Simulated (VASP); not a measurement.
Here is a VASP 6.6.1 calculation.

Contents of INCAR:

```
PREC     = Accurate       # precision mode
ENCUT    = 520            # plane-wave cutoff, eV
EDIFF    = 1E-6           # SCF threshold, eV
ISMEAR   = 0              # smearing method
SIGMA    = 0.15           # smearing width, eV
LREAL    = F              # projectors in reciprocal space
LASPH    = T              # aspherical terms in the spheres
NELM     = 80             # most SCF steps
ALGO     = Fast           # electronic algorithm
ISIF     = 2              # what is computed and relaxed
LWAVE    = F              # write WAVECAR
LCHARG   = F              # write CHGCAR
GGA      = PE             # functional
NBANDS   = 46             # bands
```

File KPOINTS:

```
Automatic mesh
0
Gamma
  14 14 4
```

Contents of POSCAR:

```
NbP
1.0
    0.0000000000     -3.3470468457      0.0000000000
   -3.3470468457      0.0000000000      0.0000000000
    0.0000000000      0.0000000000    -11.4279644616
Nb P
4 4
Direct
    0.0000000000      0.0041501913      0.2499653172
    0.5000000000      0.5041501913      0.7499653172
    1.0000000000      0.4723015644      0.4999653172
    0.5000000000     -0.0276984356      0.9999653172
    0.5000000000      0.4922060470      0.1674061078
    0.0000000000      0.9922060470      0.6674061078
    0.5000000000      0.0784273457      0.4174061078
    0.0000000000      0.5784273457      0.9174061078
```

Potentials or basis: VASP PAW PBE potentials, release 64 (Nb_sv, P).

Launch:

```console
$ cat potpaw_PBE.64/Nb_sv/POTCAR potpaw_PBE.64/P/POTCAR > POTCAR
$ mpirun -np 1 vasp_std > vasp.out
```

(1) Predict the largest force.

(2) Estimate the band gap on the k mesh.

(3) Predict the pressure.

Answers

(1) 3.360 eV/Å.

(2) zero (bands 36 and 37 overlap by 0.19 eV).

(3) 3.5 GPa.

Caveat: the cell differs from its parent crystal (atoms displaced along a vibrational mode); the stress differs along the axes, from 2 to 7 GPa; forces of over 1 eV/Å act on the atoms, so gaps and moduli don't describe the material at rest.

Timing: the PBE single point behind this (8 atoms in its input) took 1.8 h (wall time) on one MPI rank of virtual AMD Turin. The host was shared, so the time is rough.
